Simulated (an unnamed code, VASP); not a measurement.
**One calculation of MgZn3Te4, two programs**

```
CELL_PARAMETERS angstrom
4.42348 0.00000 0.00000
0.00000 4.42348 0.00000
0.00000 0.00000 12.56381
ATOMIC_POSITIONS crystal
Mg 0.50000 0.50000 0.00000
Zn 0.00000 0.00000 0.74242
Zn 0.50000 0.50000 0.50000
Zn 0.00000 0.00000 0.25758
Te 0.50000 0.00000 0.37888
Te 0.00000 0.50000 0.13616
Te 0.50000 0.00000 0.86384
Te 0.00000 0.50000 0.62112
```

Alike in both runs: functional PBE; k mesh 6 × 6 × 4; occupations gaussian, width 0.02 eV; no spin polarisation.

The unnamed code relaxed the structure, and its values are those at the end. VASP's run is a single point on that final structure, the one shown.

|  | VASP | unnamed code |
| --- | --- | --- |
| version | VASP 6.6.1 | unnamed code |
| potentials or method | VASP PAW PBE potentials, release 64 (Mg, Zn, Te) | scalar-relativistic, plane waves, PAW |
| plane-wave cutoff (eV) | 520 | 420 |
| valence electrons in the cell | 62 | 110 |

The unnamed code gave:

```
gap on the k mesh at the Fermi level (eV) : 1.28
least direct gap on the mesh (eV)         : 1.28
pressure (GPa)                            : 0.0
rms of the force components (eV/Å)        : 0.002
```

Question: What did VASP give for the same quantities?

Answer: gap on the k mesh at the Fermi level (eV): 1.28; least direct gap on the mesh (eV): 1.28; pressure (GPa): 0.0; rms of the force components (eV/Å): 0.004.

VASP's potentials hold 62 valence electrons a cell and the unnamed code's 110, so a difference there can come from the potentials and not from the codes.

Neither program's run includes spin-orbit coupling.

How long it took:

- unnamed code: 19 s of wall time on 4 threads of an Intel Xeon 6975P-C (Granite Rapids), started by `dft run input.yaml --threads 4 --pin off --max-ram 8192MiB --backend cpu --events-out ev --progress --plain --runs-dir out`.

Each run was timed once on a host shared with other jobs, which can slow it. The unnamed code's time covers its whole relaxation, of 2 steps. The unnamed code was a development build.
